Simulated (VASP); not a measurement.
# HfSi3O2: single point with PBE

HfSi3O2:

```
Hf Si O
1.0
     2.54214    1.46770    3.99962
    -2.54214    1.46770    3.99962
     0.00000   -2.93541    3.99962
Hf Si O
1 3 2
Cartesian
  0.0000 0.0000 5.9994
  0.0000 0.0000 9.6941
  0.0000 0.0000 2.3048
  0.0000 0.0000 0.0000
  0.0000 0.0000 8.0309
  0.0000 0.0000 3.9679
```

The cell was generated, and may not be a known phase.

* Program: VASP 6.6.1
* Task: single point
* Functional: PBE
* Potentials or basis: VASP PAW PBE potentials, release 64 (Hf_pv, Si, O)
* Cutoff: 600 eV
* k mesh: 4 × 4 × 4
* Occupations: gaussian, width 0.2 eV
* Spin: no spin polarisation

```
Pressure               : -0.4 GPa
Largest force          : 0.227 eV/Å
Band gap on the k mesh : zero (bands 17 and 18 overlap by 1.59 eV)
```

Forces in eV/Å, atoms in the order of the input:
```
Hf   0.000  0.000  0.000
Si   0.000  0.000  0.019
Si   0.000  0.000 -0.019
Si   0.000  0.000  0.000
O    0.000  0.000 -0.227
O    0.000  0.000  0.227
```

Stress tensor (GPa, compression positive):
```
-0.11  0.00  0.00
 0.00 -0.11  0.00
 0.00  0.00 -1.10
```

Levels at points of the mesh, in eV from the Fermi level:
```csv
k point,band 13,band 14,band 15,band 16,band 17,band 18,band 19,band 20,band 21,band 22
"(0.00, 0.00, 0.00)",-4.24,-3.02,-2.63,-2.63,-0.43,-0.43,2.47,2.58,2.58,3.25
"(0.50, 0.00, 0.00)",-4.06,-2.30,-2.18,-2.06,-0.77,-0.17,2.21,2.40,3.00,3.52
"(0.50, 0.50, 0.00)",-3.90,-3.69,-1.41,-1.01,-0.74,0.00,1.49,2.78,3.05,3.15
"(0.50, 0.50, 0.50)",-5.31,-2.19,-2.19,-0.70,1.16,1.34,1.34,1.61,1.61,3.62
```

Run time: 32 s on 1 thread of Intel Xeon 8481C, on a shared host, peak memory 0.25 GiB.

Caveat: the k points lie up to 0.38 Å⁻¹ apart, too coarse for converged energies and pressures of a metal; spin-orbit coupling is left out, which moves the levels of the heavy elements.
